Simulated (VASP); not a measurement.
# WC (P-6m2) in VASP: single point with PBEsol

Aim: the single point of WC with PBEsol.

All numbers are computed with VASP 6.6.1; they aren't measurements. Logs are shortened: lines on timing, memory, paths and dates and some standing lists are left out, and cuts for length are marked.

**1. The cell of the first run**

The structure is hexagonal, space group P-6m2 (No. 187). The conventional cell has a = 2.899 Å, b = 2.899 Å, c = 2.827 Å, α = 90.00°, β = 90.00°, γ = 120.00°. W (site symmetry -6m2) has 6 C at 2.19 Å and 8 W at 2.83 to 2.90 Å within 2.9 Å. Within 2.9 Å of C (site symmetry -6m2) lie 6 W at 2.19 Å and 8 C at 2.83 to 2.90 Å.

**2. Single point, PBEsol**

INCAR reads:

```
PREC     = Accurate       # precision mode
ENCUT    = 1300           # plane-wave cutoff, eV
EDIFF    = 1E-6           # SCF threshold, eV
ISMEAR   = 0              # smearing method
SIGMA    = 0.15           # smearing width, eV
LREAL    = False          # projectors in reciprocal space
LASPH    = True           # aspherical terms in the spheres
NELM     = 120            # most SCF steps
ALGO     = Normal         # electronic algorithm
ISIF     = 2              # what is computed and relaxed
LWAVE    = False          # write WAVECAR
LCHARG   = False          # write CHGCAR
GGA      = PS             # functional
NBANDS   = 16             # bands
GGA_COMPAT= False
```

KPOINTS reads:

```
regular mesh
0
Gamma
  12 12 12
```

POSCAR reads:

```
WC
1.0
    2.8987933712      0.0000014952     -0.0000006402
   -1.4493953907      2.5104251006      0.0000039157
   -0.0000006246      0.0000040505      2.8274852247
W C
1 1
Direct
   -0.0000010773     -0.0000012231     -0.0000004473
    0.6666677440      0.3333345564      0.5000004473
```

Potentials or basis: VASP PAW PBE potentials, release 64 (W_sv, C_h).

On the command line:

```
> cat potpaw_PBE.64/W_sv/POTCAR potpaw_PBE.64/C_h/POTCAR > POTCAR
> mpirun -np 1 vasp_std > vasp.out
```

OUTCAR:

```text
PREC = Accurate
   ENCUT = 1300
   EDIFF = 1E-6
   ISMEAR = 0
   LREAL = False
   LASPH = True
   NELM = 120
   ISIF = 2
   GGA = PS

 ion  position               nearest neighbor table
   1  1.000  1.000  1.000-   2 2.19   2 2.19   2 2.19   2 2.19   2 2.19   2 2.19
   2  0.667  0.333  0.500-   1 2.19   1 2.19   1 2.19   1 2.19   1 2.19   1 2.19

  LATTYP: Found a hexagonal cell.
 ALAT       =     2.8987933712
 C/A-ratio  =     0.9754007487

  Lattice vectors:

 A1 = (   2.8987933712,   0.0000014952,  -0.0000006402)
 A2 = (  -1.4493953907,   2.5104251006,   0.0000039157)
 A3 = (  -0.0000006246,   0.0000040505,   2.8274852247)

Analysis of symmetry for initial positions (statically):
=====================================================================
 Subroutine PRICEL returns:
 Original cell was already a primitive cell.

 Routine SETGRP: Setting up the symmetry group for a
 hexagonal supercell.

 Subroutine GETGRP returns: Found 12 space group operations
 (whereof 12 operations were pure point group operations)
 out of a pool of 24 trial point group operations.

The static configuration has the point symmetry D_3h.

Analysis of symmetry for dynamics (positions and initial velocities):
=====================================================================
 Subroutine PRICEL returns:
 Original cell was already a primitive cell.

 Routine SETGRP: Setting up the symmetry group for a
 hexagonal supercell.

 Subroutine GETGRP returns: Found 12 space group operations
 (whereof 12 operations were pure point group operations)
 out of a pool of 24 trial point group operations.

The dynamic configuration has the point symmetry D_3h.

 Subroutine INISYM returns: Found 12 space group operations
 (whereof 12 operations are pure point group operations),
 and found     1 'primitive' translations

----------------------------------------------------------------------------------------

                                     Primitive cell

  volume of cell :      20.5762

  direct lattice vectors                    reciprocal lattice vectors
     2.898793371  0.000001495 -0.000000640     0.344971019  0.199169218 -0.000000209
    -1.449395391  2.510425101  0.000003916    -0.000000205  0.398338792 -0.000000571
    -0.000000625  0.000004050  2.827485225     0.000000078 -0.000000507  0.353671167

  length of vectors
     2.898793371  2.898789607  2.827485225     0.398338275  0.398338792  0.353671167

[... 79 lines left out ...]
   NELM   =    120;   NELMIN=  2; NELMDL= -5     # of ELM steps
   EDIFF  = 0.1E-05   stopping-criterion for ELM
   LREAL  =      F    real-space projection
   EDIFFG = 0.1E-04   stopping-criterion for IOM
   NSW    =      0    number of steps for IOM
   IBRION =     -1    ionic relax: 0-MD 1-quasi-New 2-CG
   NFREE  =      0    steps in history (QN), initial steepest desc. (CG)
   ISIF   =      2    stress and relaxation
   ISYM   =      2    0-nonsym 1-usesym 2-fastsym
   POTIM  = 0.5000    time-step for ionic-motion
   TEBEG  =    0.0;   TEEND  =   0.0 temperature during run
   PSTRESS=    0.0 pullay stress
   NELECT =      18.0000    total number of electrons
   NUPDOWN=      -1.0000    fix difference up-down
   EMIN   =  10.00;   EMAX   =-10.00  energy-range for DOS
   EFERMI =   0.00;   METHOD = LEGACY
   ISMEAR =     0;   SIGMA  =   0.15  broadening in eV -4-tet -1-fermi 0-gaus
   EFERMI_NEDOS =   21; number of points for ismear=-14 and -15
   IALGO  =     38    algorithm
   IMIX   =      4    mixing-type and parameters
     AMIX     =   0.40;   BMIX     =  1.00
     AMIX_MAG =   1.60;   BMIX_MAG =  1.00
  volume/ion in A,a.u.               =      10.29        69.43
  Fermi-wavevector in a.u.,A,eV,Ry     =   1.565708  2.958758 33.353871  2.451440
  Thomas-Fermi vector in A             =   2.668144
   LORBIT       =      0    0 simple, 1 ext, 2 COOP (PROOUT), +10 PAW based schemes
   GGA     = PS    functional components
   LHFCALC =     F    Hartree Fock is set to
   AEXX    =    0.0000 exact exchange contribution
   IVDW    =     0    specifies the selected vdW correction
   LEPSILON=     F    determine dielectric tensor
   LRPA    =     F    only Hartree local field effects (RPA)
 non-spin polarized calculation
 Gauss-broadening in eV      SIGMA  =   0.15
  energy-cutoff  :     1300.00
  volume of cell :       20.58
 maximum number of plane-waves:      2248
 NGX is ok and might be reduce to    36

 number of electron      18.0000001 magnetization

 Free energy of the ion-electron system (eV)
  ---------------------------------------------------
  ext. energy  EPLUGINS =         0.00000000
  ---------------------------------------------------
  free energy    TOTEN  =       -23.90955334 eV

  energy without entropy =      -23.90714891  energy(sigma->0) =      -23.90835112

 E-fermi :  11.3767     XC(G=0): -14.0145

 val. band max:       11.3380373681   @ k =   0.0833   0.0000   0.3333
 cond. band min:      11.4815717212   @ k =   0.0833   0.0833   0.4167
 fundamental gap:      0.1435343531
 Fermi energy:        11.3767357409

 k-point     1 :       0.0000    0.0000    0.0000
  band No.  band energies     occupation
      1     -62.5309      2.00000
      2     -26.5157      2.00000
      3     -26.4120      2.00000
      4     -26.4120      2.00000
      5      -3.1066      2.00000
      6       7.0091      2.00000
[... 433 lines left out ...]
      3     -26.5556      2.00000
      4     -26.4799      2.00000
      5      -0.6649      2.00000
      6       5.0748      2.00000
[... 8 lines left out ...]
     15      25.8873      0.00000
     16      28.1763      0.00000

 [... further k-points ...]

------------------------ aborting loop because EDIFF is reached ----------------------------------------

  FORCE on cell =-STRESS in cart. coord.  units (eV):
  Direction    XX          YY          ZZ          XY          YZ          ZX
  --------------------------------------------------------------------------------------
  -------------------------------------------------------------------------------------
  Total        0.1396500      0.1396497      0.1778378      0.0000001      0.0000005     -0.0000001
  in kB       10.8739280     10.8739033     13.8474490      0.0000112      0.0000354     -0.0000055
  external PRESSURE =      11.8650935 kB  Pullay stress =       0.0000000 kB

 VOLUME and BASIS-vectors are now :
 -----------------------------------------------------------------------------
  energy-cutoff  :     1300.00
  volume of cell :       20.58
      direct lattice vectors                 reciprocal lattice vectors
     2.898793371  0.000001495 -0.000000640     0.344971019  0.199169218 -0.000000209
    -1.449395391  2.510425101  0.000003916    -0.000000205  0.398338792 -0.000000571
    -0.000000625  0.000004050  2.827485225     0.000000078 -0.000000507  0.353671167

 POSITION                                       TOTAL-FORCE (eV/Angst)
 -----------------------------------------------------------------------------------
      1.44940      2.51043      2.82749         0.000000     -0.000000      0.000000
      1.44940      0.83681      1.41374        -0.000000      0.000000      0.000000
 -----------------------------------------------------------------------------------
    total drift:                                0.000897      0.002050      0.000965

  FREE ENERGIE OF THE ION-ELECTRON SYSTEM (eV)
  ---------------------------------------------------
  free  energy   TOTEN  =       -23.9095533371 eV

  energy  without entropy=      -23.9071489117  energy(sigma->0) =      -23.90835112
```

stdout:

```text
POSCAR found type information on POSCAR W C
 POSCAR found :  2 types and       2 ions
 scaLAPACK will be used
 -----------------------------------------------------------------------------
|                                                                             |
|                                                                             |
|     You enforced a specific xc type in the INCAR file but a different       |
|     I HOPE YOU KNOW WHAT YOU ARE DOING!                                     |
|                                                                             |
 -----------------------------------------------------------------------------

 LDA part: xc-table for (Slater+PW92), standard interpolation
 POSCAR, INCAR and KPOINTS ok, starting setup
 FFT: planning ... GRIDC
 FFT: planning ... GRID_SOFT
 FFT: planning ... GRID
 WAVECAR not read
 entering main loop
```

It took 3 min on 1 thread of Intel Xeon Platinum 8259CL at 2.50GHz (Skylake/Cascade Lake), shared host; peak memory 0.34 GiB.

Results:

| Property | Result |
| --- | --- |
| Free energy | -23.9096 eV |
| Pressure | 1.2 GPa |
| Band gap on the k mesh | zero (bands 9 and 10 overlap by 1.23 eV) |

Caveat: the PAW data sets were made with another functional, which shifts forces and pressure a little; spin-orbit coupling is left out, which moves the levels of the heavy elements.

The gap in the log of VASP goes by the Fermi energy; the results here count the filled bands.